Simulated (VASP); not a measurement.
# GeSe2: single point with PBE+D3(BJ)

GeSe2, a slab with vacuum:

```
Ge Se
1.0
     3.39800    0.00000    0.00000
    -1.69900    2.94275    0.00000
     0.00000    0.00000   32.00000
Ge Se
1 2
Direct
  0.00000 0.00000 0.50000
  0.33333 0.66667 0.54416
  0.66667 0.33333 0.45584
```

| Item | Value |
| --- | --- |
| Program | VASP 6.6.1 |
| Task | single point |
| Functional | PBE |
| Dispersion | D3(BJ) |
| Potentials or basis | VASP PAW PBE potentials, release 64 (Ge_d, Se) |
| Cutoff | 410 eV |
| k mesh | 15 × 15 × 1 |
| Occupations | gaussian, width 0.1 eV |
| Spin | no spin polarisation |

The largest force is 2.325 eV/Å, the band gap on the k mesh is zero (bands 13 and 14 overlap by 0.03 eV) and the dispersion energy per atom is -0.291 eV.

Forces on the atoms (eV/Å):
```
Ge   0.000  0.000  0.000
Se   0.000  0.000  2.325
Se   0.000  0.000 -2.325
```

Levels at points of the mesh, in eV from the Fermi level:
| k point | band 9 | band 10 | band 11 | band 12 | band 13 | band 14 | band 15 | band 16 | band 17 | band 18 |
| --- | --- | --- | --- | --- | --- | --- | --- | --- | --- | --- |
| (0.00, 0.00, 0.00) | -2.07 | -0.81 | -0.81 | -0.24 | -0.24 | 2.12 | 3.58 | 4.40 | 4.40 | 4.79 |

It took 2.4 min on 1 thread of Intel Xeon 8481C, on a shared host, peak memory 0.4 GiB.
